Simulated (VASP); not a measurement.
# Ti3N3O in VASP: relaxation of the atoms with PBE

Aim: the relaxation of the atoms of Ti3N3O with PBE.

All numbers are computed with VASP 6.6.1; they aren't measurements. Logs are shortened: lines on timing, memory, paths and dates and some standing lists are left out, and cuts for length are marked.

## 1. The cell of the first run

The cell holds a slab with vacuum, 7 atoms: a = 3.003 Å, b = 3.003 Å, c = 19.758 Å, α = 90.00°, β = 90.00°, γ = 90.00°.

## 2. Relaxation of the atoms, PBE

INCAR reads:

```
SYSTEM = Ti3N3O
PREC = Accurate
ENCUT = 520
EDIFF = 1E-6
ISMEAR = 0
SIGMA = 0.1
LREAL = .False.
LASPH = .True.
NELM = 100
ALGO = Fast
ISIF = 2
LWAVE = .False.
LCHARG = .False.
LDIPOL = .True.
IDIPOL = 3
DIPOL = 0.5 0.5 0.333
GGA = PE
IBRION = 2
NSW = 50
EDIFFG = -0.025
```

KPOINTS reads:

```
regular mesh
0
Gamma
  9 9 1
  0 0 0
```

POSCAR reads:

```
Ti3N3O
1.0
    3.0028555065      0.0000000000      0.0000000000
    0.0000000000      3.0028555065      0.0000000000
    0.0000000000      0.0000000000     19.7584945265
Ti N O
3 3 1
Selective dynamics
Direct
    0.5000000000      0.5000000000      0.2024445736  F F F
    0.0000000000      0.0000000000      0.3072496201  F F F
    0.5000000000      0.5000000000      0.4076776418  T T T
    0.0000000000      0.0000000000      0.2024445736  F F F
    0.5000000000      0.5000000000      0.3055678856  F F F
    0.0000000000      0.0000000000      0.4179718508  T T T
    0.0000000000      0.5000000000      0.4864090818  F F T
```

Potentials or basis: VASP PAW PBE potentials, release 64 (Ti_sv, N, O).

Run with:

```sh
$ cat potpaw_PBE.64/Ti_sv/POTCAR potpaw_PBE.64/N/POTCAR potpaw_PBE.64/O/POTCAR > POTCAR
$ mpirun -np 1 vasp_std > vasp.out
```

OUTCAR:

```text
SYSTEM = Ti3N3O
   PREC = Accurate
   ENCUT = 520
   EDIFF = 1E-6
   ISMEAR = 0
   LREAL = .False.
   LASPH = .True.
   NELM = 100
   ISIF = 2
   GGA = PE
   IBRION = 2
   NSW = 50
   EDIFFG = -0.025

 ion  position               nearest neighbor table
   1  0.500  0.500  0.202-   5 2.04   4 2.12   4 2.12   4 2.12   4 2.12
   2  0.000  0.000  0.307-   4 2.07   5 2.12   5 2.12   5 2.12   5 2.12   6 2.19   3 2.91   3 2.91
                             3 2.91   3 2.91
   3  0.500  0.500  0.408-   5 2.02   6 2.13   6 2.13   6 2.13   6 2.13   7 2.16   7 2.16   2 2.91
                             2 2.91   2 2.91   2 2.91
   4  0.000  0.000  0.202-   2 2.07   1 2.12   1 2.12   1 2.12   1 2.12
   5  0.500  0.500  0.306-   3 2.02   1 2.04   2 2.12   2 2.12   2 2.12   2 2.12
   6  0.000  0.000  0.418-   3 2.13   3 2.13   3 2.13   3 2.13   2 2.19
   7  0.000  0.500  0.486-   3 2.16   3 2.16

  LATTYP: Found a simple tetragonal cell.
 ALAT       =     3.0028555065
 C/A-ratio  =     6.5799018580

  Lattice vectors:

 A1 = (   3.0028555065,   0.0000000000,   0.0000000000)
 A2 = (   0.0000000000,   3.0028555065,   0.0000000000)
 A3 = (   0.0000000000,   0.0000000000,  19.7584945265)

Analysis of symmetry for initial positions (statically):
=====================================================================
 Subroutine PRICEL returns:
 Original cell was already a primitive cell.

 Routine SETGRP: Setting up the symmetry group for a
 simple tetragonal supercell.

 Subroutine GETGRP returns: Found  4 space group operations
 (whereof  4 operations were pure point group operations)
 out of a pool of 16 trial point group operations.

The static configuration has the point symmetry C_2v.

Analysis of symmetry for dynamics (positions and initial velocities):
=====================================================================
 Subroutine PRICEL returns:
 Original cell was already a primitive cell.

 Routine SETGRP: Setting up the symmetry group for a
 simple tetragonal supercell.

 Subroutine GETGRP returns: Found  4 space group operations
 (whereof  4 operations were pure point group operations)
 out of a pool of 16 trial point group operations.

The dynamic configuration has the point symmetry C_2v.

Analysis of constrained symmetry for selective dynamics:
=====================================================================
 Subroutine PRICEL returns:
 Original cell was already a primitive cell.

 Routine SETGRP: Setting up the symmetry group for a
 simple tetragonal supercell.

 Subroutine GETGRP returns: Found  4 space group operations
 (whereof  4 operations were pure point group operations)
 out of a pool of 16 trial point group operations.

The constrained configuration has the point symmetry C_2v.

 Subroutine INISYM returns: Found  4 space group operations
 (whereof  4 operations are pure point group operations),
 and found     1 'primitive' translations

----------------------------------------------------------------------------------------

                                     Primitive cell

  volume of cell :     178.1651

  direct lattice vectors                    reciprocal lattice vectors
     3.002855506  0.000000000  0.000000000     0.333016357  0.000000000  0.000000000
     0.000000000  3.002855506  0.000000000     0.000000000  0.333016357  0.000000000
     0.000000000  0.000000000 19.758494527     0.000000000  0.000000000  0.050611143

  length of vectors
     3.002855506  3.002855506 19.758494527     0.333016357  0.333016357  0.050611143

  position of ions in fractional coordinates (direct lattice)
     0.500000000  0.500000000  0.202444574
     0.000000000  0.000000000  0.307249620
     0.500000000  0.500000000  0.407677642
     0.000000000  0.000000000  0.202444574
     0.500000000  0.500000000  0.305567886
     0.000000000  0.000000000  0.417971851
     0.000000000  0.500000000  0.486409082

  ion indices of the primitive-cell ions
   primitive index   ion index
[... 33 lines left out ...]

 Following reciprocal coordinates:
            Coordinates               Weight
  0.000000  0.000000  0.000000      1.000000
  0.111111  0.000000  0.000000      2.000000
  0.000000  0.111111  0.000000      2.000000
  0.222222  0.000000  0.000000      2.000000
  0.000000  0.222222  0.000000      2.000000
  0.333333  0.000000  0.000000      2.000000
[... 16 lines left out ...]
  0.444444  0.333333  0.000000      4.000000
 -0.333333  0.444444  0.000000      4.000000
   k-points           NKPTS =     25   k-points in BZ     NKDIM =     25   number of bands    NBANDS=     34
   number of dos      NEDOS =    301   number of ions     NIONS =      7
   total plane-waves  NPLWV =  86400
   dimension x,y,z NGX =    24 NGY =   24 NGZ =  150
   dimension x,y,z NGXF=    48 NGYF=   48 NGZF=  300
   ions per type =               3   3   1
   NGX,Y,Z   is equivalent  to a cutoff of  13.29, 13.29, 12.62 a.u.
   NGXF,Y,Z  is equivalent  to a cutoff of  26.57, 26.57, 25.24 a.u.
 SYSTEM =  Ti3N3O
   PREC   = accura    normal or accurate (medium, high low for compatibility)
   ISTART =      0    job   : 0-new  1-cont  2-samecut
   ICHARG =      2    charge: 1-file 2-atom 10-const
   ISPIN  =      1    spin polarized calculation?
   LNONCOLLINEAR =      F non collinear calculations
   LSORBIT =      F    spin-orbit coupling
   LASPH  =      T    aspherical Exc in radial PAW
   ENCUT  =  520.0 eV  38.22 Ry    6.18 a.u.   5.58  5.58 36.74*2*pi/ulx,y,z
   NELM   =    100;   NELMIN=  2; NELMDL= -5     # of ELM steps
   EDIFF  = 0.1E-05   stopping-criterion for ELM
   LREAL  =      F    real-space projection
   EDIFFG = -.3E-01   stopping-criterion for IOM
   NSW    =     50    number of steps for IOM
   IBRION =      2    ionic relax: 0-MD 1-quasi-New 2-CG
   NFREE  =      1    steps in history (QN), initial steepest desc. (CG)
   ISIF   =      2    stress and relaxation
   ISYM   =      2    0-nonsym 1-usesym 2-fastsym
   POTIM  = 0.5000    time-step for ionic-motion
   TEBEG  =    0.0;   TEEND  =   0.0 temperature during run
   PSTRESS=    0.0 pullay stress
   NELECT =      57.0000    total number of electrons
   NUPDOWN=      -1.0000    fix difference up-down
   EMIN   =  10.00;   EMAX   =-10.00  energy-range for DOS
   EFERMI =   0.00;   METHOD = LEGACY
   ISMEAR =     0;   SIGMA  =   0.10  broadening in eV -4-tet -1-fermi 0-gaus
   EFERMI_NEDOS =   21; number of points for ismear=-14 and -15
   IALGO  =     68    algorithm
   IMIX   =      4    mixing-type and parameters
     AMIX     =   0.40;   BMIX     =  1.00
     AMIX_MAG =   1.60;   BMIX_MAG =  1.00
  volume/ion in A,a.u.               =      25.45       171.76
  Fermi-wavevector in a.u.,A,eV,Ry     =   1.119676  2.115880 17.057262  1.253673
  Thomas-Fermi vector in A             =   2.256316
   LORBIT       =      0    0 simple, 1 ext, 2 COOP (PROOUT), +10 PAW based schemes
   GGA     = PE    functional components
   LHFCALC =     F    Hartree Fock is set to
   AEXX    =    0.0000 exact exchange contribution
   IVDW    =     0    specifies the selected vdW correction
   LEPSILON=     F    determine dielectric tensor
   LRPA    =     F    only Hartree local field effects (RPA)
 conjugate gradient relaxation of ions
 non-spin polarized calculation
 RMM-DIIS sequential band-by-band and
 Gauss-broadening in eV      SIGMA  =   0.10
  energy-cutoff  :      520.00
  volume of cell :      178.17
 maximum number of plane-waves:      4826
 NGX is ok and might be reduce to    24

 dipolmoment           0.000000      0.000000     -0.317828 electrons x Angstroem

--------------------------------------- Ionic step        1  -------------------------------------------

 number of electron      56.9999996 magnetization

 Free energy of the ion-electron system (eV)
  ---------------------------------------------------
  ext. energy  EPLUGINS =         0.00000000
  ---------------------------------------------------
  free energy    TOTEN  =       -61.42158925 eV

  energy without entropy =      -61.39870369  energy(sigma->0) =      -61.41014647

------------------------ aborting loop because EDIFF is reached ----------------------------------------

  FORCE on cell =-STRESS in cart. coord.  units (eV):
  Direction    XX          YY          ZZ          XY          YZ          ZX
  --------------------------------------------------------------------------------------
  -------------------------------------------------------------------------------------
  Total       -4.5612713      2.0005191     -1.2674538      0.0000000      0.0000000      0.0000000
  in kB      -41.0179321     17.9899754    -11.3977728      0.0000000      0.0000000      0.0000000
  external PRESSURE =     -11.4752431 kB  Pullay stress =       0.0000000 kB
[... 104 lines left out ...]
  FREE ENERGIE OF THE ION-ELECTRON SYSTEM (eV)
  ---------------------------------------------------
  free  energy   TOTEN  =       -62.8829099212 eV

  energy  without entropy=      -62.8700976739  energy(sigma->0) =      -62.87650380

[... ionic steps 4 to 19 ...]

--------------------------------------- Ionic step       20  -------------------------------------------

 number of electron      56.9999994 magnetization

------------------------ aborting loop because EDIFF is reached ----------------------------------------
[... 77 lines left out ...]
--------------------------------------- Ionic step       22  -------------------------------------------

 number of electron      56.9999995 magnetization

 dipolmoment           0.000000      0.000000      0.245283 electrons x Angstroem

 Free energy of the ion-electron system (eV)
  ---------------------------------------------------
  ext. energy  EPLUGINS =         0.00000000
  ---------------------------------------------------
  free energy    TOTEN  =       -63.89764267 eV

  energy without entropy =      -63.89010848  energy(sigma->0) =      -63.89387557

 E-fermi :   0.4650     XC(G=0):  -5.6356

 val. band max:        0.3217148731   @ k =   0.3333   0.3333   0.0000
 cond. band min:       0.5290522027   @ k =   0.4444   0.2222   0.0000
 fundamental gap:      0.2073373296
 Fermi energy:         0.4649784843

 k-point     1 :       0.0000    0.0000    0.0000
  band No.  band energies     occupation
      1     -57.3781      2.00000
      2     -56.9581      2.00000
      3     -56.9447      2.00000
      4     -33.7799      2.00000
      5     -33.4846      2.00000
      6     -33.4745      2.00000
[... 877 lines left out ...]
     33       2.5113      0.00000
     34       2.7418      0.00000

 [... further k-points ...]

------------------------ aborting loop because EDIFF is reached ----------------------------------------

 vacuum level on the upper side and lower side of the slab       (xc-potential included)         2.220        -2.580

  FORCE on cell =-STRESS in cart. coord.  units (eV):
  Direction    XX          YY          ZZ          XY          YZ          ZX
  --------------------------------------------------------------------------------------
  -------------------------------------------------------------------------------------
  Total      -11.5492450     -1.3584304      1.8559718      0.0000000      0.0000000      0.0000000
  in kB     -103.8583584    -12.2158937     16.6901112      0.0000000      0.0000000      0.0000000
  external PRESSURE =     -33.1280470 kB  Pullay stress =       0.0000000 kB
[... 22 lines left out ...]
  FREE ENERGIE OF THE ION-ELECTRON SYSTEM (eV)
  ---------------------------------------------------
  free  energy   TOTEN  =       -63.8976426673 eV

  energy  without entropy=      -63.8901084786  energy(sigma->0) =      -63.89387557

 reached required accuracy - stopping structural energy minimisation

 vacuum level on the upper side and lower side of the slab         7.775         2.841
```

It took 1.6 h on 1 thread of Oxide Virtual Turin-like, shared host; peak memory 0.36 GiB.

Results:

* Free energy: -63.8976 eV
* Energy gained by relaxing: 353.7 meV/atom
* Ionic steps: 22
* Band gap on the k mesh: zero (an odd number of electrons rules out a gap without spin polarisation)

The path:
```tsv
step	energy change (eV)	largest force on free atoms (eV/Å)	pressure (GPa)
1	0.0000	4.7212	-1.15
2	-1.1829	2.9268	-0.30
3	-1.4613	6.3074	3.60
4	-1.5680	3.2478	1.26
5	-1.6038	3.9880	1.82
6	-1.9877	3.3731	2.08
7	-2.0618	2.7729	1.75
8	-2.2218	1.4588	-0.47
9	-2.2226	1.3040	-0.33
10	-2.2885	1.1369	-0.84
11	-2.4014	0.8935	-2.12
12	-2.4183	1.2236	-2.63
13	-2.4702	0.3276	-3.01
14	-2.4754	0.0962	-3.15
15	-2.4754	0.1051	-3.15
16	-2.4757	0.0551	-3.25
17	-2.4758	0.0406	-3.24
18	-2.4759	0.0398	-3.26
19	-2.4759	0.0361	-3.27
20	-2.4760	0.0275	-3.28
21	-2.4760	0.0413	-3.28
22	-2.4761	0.0138	-3.31
```

Final structure:
```yaml
crystal:
  lattice:
    - [3.00286, 0.00000, 0.00000]
    - [0.00000, 3.00286, 0.00000]
    - [0.00000, 0.00000, 19.75849]
  atoms:
    - { symbol: Ti, position: [0.50000, 0.50000, 0.20244] }
    - { symbol: Ti, position: [0.00000, 0.00000, 0.30725] }
    - { symbol: Ti, position: [0.50000, 0.50000, 0.44671] }
    - { symbol: N, position: [0.00000, 0.00000, 0.20244] }
    - { symbol: N, position: [0.50000, 0.50000, 0.30557] }
    - { symbol: N, position: [0.00000, 0.00000, 0.40466] }
    - { symbol: O, position: [0.00000, 0.50000, 0.50429] }
```

Caveat: an odd number of electrons without spin polarisation forces a metal; a magnetic or distorted state may lie lower.

The gap in the log of VASP goes by the Fermi energy; the results here count the filled bands.